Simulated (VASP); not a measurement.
# Fe (Fm-3m) in VASP: notebook, part 2 of 3

VASP 6.6.1. The steps go on from the part before.

**4. Single point, LDA**

This run uses another cell than the first one, of 9.61 Å³/atom, 1.087 times its volume.

Input file INCAR:

```
ALGO = Normal
EDIFF = 1E-6
ENCUT = 520
GGA = CA
ISIF = 2
ISMEAR = -1
LASPH = T
LCHARG = T
LELF = T
LREAL = F
LVHAR = T
LWAVE = F
NBANDS = 10
NELM = 100
PREC = Accurate
SIGMA = 0.1
```

Input file KPOINTS:

```
k-points
0
Gamma
  18 18 18
```

Input file POSCAR:

```
Fe
1.0
    0.0000000000      1.6874902469      1.6874902469
    1.6874902469      0.0000000000      1.6874902469
    1.6874902469      1.6874902469      0.0000000000
Fe
1
Direct
    0.0000000000      0.0000000000      0.0000000000
```

Potentials or basis: VASP PAW LDA potentials, release 64 (Fe).

Launch:

```console
cat potpaw_LDA.64/Fe/POTCAR > POTCAR
mpirun -np 1 vasp_std > vasp.out
```

OUTCAR:

```text
EDIFF = 1E-6
   ENCUT = 520
   GGA = CA
   ISIF = 2
   ISMEAR = -1
   LASPH = T
   LREAL = F
   NELM = 100
   PREC = Accurate

 ion  position               nearest neighbor table
   1  0.000  0.000  0.000-

  LATTYP: Found a face centered cubic cell.
 ALAT       =     3.3749804938

  Lattice vectors:

 A1 = (   0.0000000000,   1.6874902469,   1.6874902469)
 A2 = (   1.6874902469,   0.0000000000,   1.6874902469)
 A3 = (   1.6874902469,   1.6874902469,   0.0000000000)

Analysis of symmetry for initial positions (statically):
=====================================================================
 Subroutine PRICEL returns:
 Original cell was already a primitive cell.

 Routine SETGRP: Setting up the symmetry group for a
 face centered cubic supercell.

 Subroutine GETGRP returns: Found 48 space group operations
 (whereof 48 operations were pure point group operations)
 out of a pool of 48 trial point group operations.

The static configuration has the point symmetry O_h .

Analysis of symmetry for dynamics (positions and initial velocities):
=====================================================================
 Subroutine PRICEL returns:
 Original cell was already a primitive cell.

 Routine SETGRP: Setting up the symmetry group for a
 face centered cubic supercell.

 Subroutine GETGRP returns: Found 48 space group operations
 (whereof 48 operations were pure point group operations)
 out of a pool of 48 trial point group operations.

The dynamic configuration has the point symmetry O_h .

 Subroutine INISYM returns: Found 48 space group operations
 (whereof 48 operations are pure point group operations),
 and found     1 'primitive' translations

----------------------------------------------------------------------------------------

                                     Primitive cell

  volume of cell :       9.6107

  direct lattice vectors                    reciprocal lattice vectors
     0.000000000  1.687490247  1.687490247    -0.296298009  0.296298009  0.296298009
     1.687490247  0.000000000  1.687490247     0.296298009 -0.296298009  0.296298009
     1.687490247  1.687490247  0.000000000     0.296298009  0.296298009 -0.296298009

  length of vectors
     2.386471594  2.386471594  2.386471594     0.513203205  0.513203205  0.513203205

  position of ions in fractional coordinates (direct lattice)
     0.000000000  0.000000000  0.000000000

  ion indices of the primitive-cell ions
   primitive index   ion index
                 1           1

----------------------------------------------------------------------------------------

 KPOINTS: k-points

Automatic generation of k-mesh.
 Grid dimensions read from file:
 generate k-points for:   18   18   18

 Generating k-lattice:

  Cartesian coordinates                     Fractional coordinates (reciprocal lattice)
    -0.016461000  0.016461000  0.016461000     0.055555556  0.000000000  0.000000000
     0.016461000 -0.016461000  0.016461000     0.000000000  0.055555556  0.000000000
     0.016461000  0.016461000 -0.016461000     0.000000000  0.000000000  0.055555556

  Length of vectors
     0.028511289  0.028511289  0.028511289

  Shift w.r.t. Gamma in fractional coordinates (k-lattice)
     0.000000000  0.000000000  0.000000000

 Subroutine IBZKPT returns following result:
 ===========================================

 Found    195 irreducible k-points:

 Following reciprocal coordinates:
            Coordinates               Weight
  0.000000  0.000000  0.000000      1.000000
  0.055556  0.000000  0.000000      8.000000
  0.111111  0.000000  0.000000      8.000000
  0.166667  0.000000  0.000000      8.000000
  0.222222  0.000000  0.000000      8.000000
  0.277778  0.000000  0.000000      8.000000
[... 16 lines left out ...]
 -0.277778  0.055556  0.000000     24.000000
 -0.222222  0.055556  0.000000     24.000000
 [... further k-points ...]
   k-points           NKPTS =    195   k-points in BZ     NKDIM =    195   number of bands    NBANDS=     10
   number of dos      NEDOS =    301   number of ions     NIONS =      1
   total plane-waves  NPLWV =   5832
   dimension x,y,z NGX =    18 NGY =   18 NGZ =   18
   dimension x,y,z NGXF=    36 NGYF=   36 NGZF=   36
   ions per type =               1
   NGX,Y,Z   is equivalent  to a cutoff of  12.54, 12.54, 12.54 a.u.
   NGXF,Y,Z  is equivalent  to a cutoff of  25.08, 25.08, 25.08 a.u.
 SYSTEM =  unknown system
   PREC   = accura    normal or accurate (medium, high low for compatibility)
   ISTART =      0    job   : 0-new  1-cont  2-samecut
   ICHARG =      2    charge: 1-file 2-atom 10-const
   ISPIN  =      1    spin polarized calculation?
   LNONCOLLINEAR =      F non collinear calculations
   LSORBIT =      F    spin-orbit coupling
   LASPH  =      T    aspherical Exc in radial PAW
   ENCUT  =  520.0 eV  38.22 Ry    6.18 a.u.   4.44  4.44  4.44*2*pi/ulx,y,z
   NELM   =    100;   NELMIN=  2; NELMDL= -5     # of ELM steps
   EDIFF  = 0.1E-05   stopping-criterion for ELM
   LREAL  =      F    real-space projection
   EDIFFG = 0.1E-04   stopping-criterion for IOM
   NSW    =      0    number of steps for IOM
   IBRION =     -1    ionic relax: 0-MD 1-quasi-New 2-CG
   NFREE  =      0    steps in history (QN), initial steepest desc. (CG)
   ISIF   =      2    stress and relaxation
   ISYM   =      2    0-nonsym 1-usesym 2-fastsym
   POTIM  = 0.5000    time-step for ionic-motion
   TEBEG  =    0.0;   TEEND  =   0.0 temperature during run
   PSTRESS=    0.0 pullay stress
   NELECT =       8.0000    total number of electrons
   NUPDOWN=      -1.0000    fix difference up-down
   EMIN   =  10.00;   EMAX   =-10.00  energy-range for DOS
   EFERMI =   0.00;   METHOD = LEGACY
   ISMEAR =    -1;   SIGMA  =   0.10  broadening in eV -4-tet -1-fermi 0-gaus
   EFERMI_NEDOS =   21; number of points for ismear=-14 and -15
   IALGO  =     38    algorithm
   IMIX   =      4    mixing-type and parameters
     AMIX     =   0.40;   BMIX     =  1.00
     AMIX_MAG =   1.60;   BMIX_MAG =  1.00
  volume/ion in A,a.u.               =       9.61        64.86
  Fermi-wavevector in a.u.,A,eV,Ry     =   1.539998  2.910175 32.267503  2.371595
  Thomas-Fermi vector in A             =   2.646147
   LORBIT       =      0    0 simple, 1 ext, 2 COOP (PROOUT), +10 PAW based schemes
   GGA     = CA    functional components
   LHFCALC =     F    Hartree Fock is set to
   AEXX    =    0.0000 exact exchange contribution
   IVDW    =     0    specifies the selected vdW correction
   LEPSILON=     F    determine dielectric tensor
   LRPA    =     F    only Hartree local field effects (RPA)
 non-spin polarized calculation
  energy-cutoff  :      520.00
  volume of cell :        9.61
 maximum number of plane-waves:       271
 NGX is ok and might be reduce to    18
   NGX =  9   NGY =  9   NGZ =  9

 number of electron       7.9999994 magnetization

 Free energy of the ion-electron system (eV)
  ---------------------------------------------------
  ext. energy  EPLUGINS =         0.00000000
  ---------------------------------------------------
  free energy    TOTEN  =        -9.35064847 eV

  energy without entropy =       -9.29899205  energy(sigma->0) =       -9.32482026

 E-fermi :   7.3970     XC(G=0): -14.4172

 val. band max:        7.3893660522   @ k =   0.3333   0.2778   0.0556
 cond. band min:       7.3986041098   @ k =   0.1667   0.0556   0.0000
 fundamental gap:      0.0092380576
 Fermi energy:         7.3969961192

 k-point     1 :       0.0000    0.0000    0.0000
  band No.  band energies     occupation
      1      -1.7429      2.00000
      2       5.5941      2.00000
      3       5.5941      2.00000
      4       5.5941      2.00000
      5       7.3212      1.36200
      6       7.3212      1.36200
      7      31.3164      0.00000
      8      37.1828      0.00000
      9      37.1828      0.00000
     10      37.1828      0.00000

 k-point     2 :       0.0556    0.0000    0.0000
  band No.  band energies     occupation
      1      -1.6040      2.00000
      2       5.5395      2.00000
      3       5.6367      2.00000
      4       5.6367      2.00000
      5       7.2999      1.45064
      6       7.2999      1.45064
      7      31.2134      0.00000
      8      35.6202      0.00000
      9      37.0594      0.00000
     10      37.0594      0.00000
[... 274 lines left out ...]
 k-point    24 :      -0.2222    0.0556    0.0000
  band No.  band energies     occupation
      1       0.6409      2.00000
      2       4.9673      2.00000
      3       5.8911      2.00000
      4       5.9746      2.00000
      5       7.1759      1.80254
      6       7.6990      0.09303
      7      25.1156      0.00000
      8      31.1170      0.00000
      9      35.1095      0.00000
     10      37.8728      0.00000

 [... further k-points ...]
[... 5 lines left out ...]
  --------------------------------------------------------------------------------------
  -------------------------------------------------------------------------------------
  Total       -0.0110405     -0.0110405     -0.0110405      0.0000000      0.0000000     -0.0000000
  in kB       -1.8405335     -1.8405335     -1.8405335      0.0000000      0.0000000     -0.0000000
  external PRESSURE =      -1.8405335 kB  Pullay stress =       0.0000000 kB

 VOLUME and BASIS-vectors are now :
 -----------------------------------------------------------------------------
  energy-cutoff  :      520.00
  volume of cell :        9.61
      direct lattice vectors                 reciprocal lattice vectors
     0.000000000  1.687490247  1.687490247    -0.296298009  0.296298009  0.296298009
     1.687490247  0.000000000  1.687490247     0.296298009 -0.296298009  0.296298009
     1.687490247  1.687490247  0.000000000     0.296298009  0.296298009 -0.296298009

 POSITION                                       TOTAL-FORCE (eV/Angst)
 -----------------------------------------------------------------------------------
      0.00000      0.00000      0.00000        -0.000000      0.000000      0.000000
 -----------------------------------------------------------------------------------
    total drift:                                0.000000     -0.000000      0.000000

  FREE ENERGIE OF THE ION-ELECTRON SYSTEM (eV)
  ---------------------------------------------------
  free  energy   TOTEN  =        -9.3506484716 eV

  energy  without entropy=       -9.2989920530  energy(sigma->0) =       -9.32482026
```

It took 36 s on 1 thread of AMD EPYC 7R13, shared host; peak memory 0.1 GiB.

Results:

| Quantity | Value |
| --- | --- |
| Free energy | -9.3506 eV |
| Pressure | -0.2 GPa |
| Band gap on the k mesh | zero (band 4 reaches 8.80 eV, above the bottom of band 5 at 6.63 eV) |

Caveat: the run has no spin polarisation.

**5. Single point, LDA (volume scaled by 1.04)**

Input file INCAR:

```
SYSTEM = Fe
PREC = Accurate ; ENCUT = 520
EDIFF = 1E-6 ; ISMEAR = -1
SIGMA = 0.1 ; LREAL = .False.
LASPH = .True. ; NELM = 80
ALGO = Normal ; ISIF = 2
LWAVE = .False. ; LCHARG = .False.
NBANDS = 10
```

Input file KPOINTS:

```
regular mesh
0
Gamma
  18 18 18
  0 0 0
```

Input file POSCAR:

```
Fe
1.0
    0.0000000000      1.7096966125      1.7096966125
    1.7096966125      0.0000000000      1.7096966125
    1.7096966125      1.7096966125      0.0000000000
Fe
1
Direct
    0.0000000000      0.0000000000      0.0000000000
```

Launch:

```console
cat potpaw_LDA.64/Fe/POTCAR > POTCAR
mpirun -np 1 vasp_std > vasp.out
```

It took 27 s on 1 thread of AMD EPYC 7R13, shared host; peak memory 0.1 GiB.

The run converged. Its results:

* Free energy: -9.3350 eV
* Pressure: -12.4 GPa
* Band gap on the k mesh: zero (band 4 reaches 8.25 eV, above the bottom of band 5 at 6.20 eV)

Levels at points of the mesh, in eV from the Fermi level:
```
           k point  band 2  band 3  band 4  band 5  band 6  band 7
(0.00, 0.00, 0.00)   -1.70   -1.70   -1.70   -0.07   -0.07   23.60
(0.50, 0.00, 0.00)   -1.80   -1.80    0.27    1.04    1.04    8.59
(0.50, 0.50, 0.00)   -4.36    1.01    1.32    1.32    3.36   12.07
```

Caveat: the cell differs from its parent crystal (volume scaled by 1.04); the run has no spin polarisation. Spin polarisation is off, so any magnetic state and its effect on volume and gap are missing.

(Continued in part 3 of 3.)
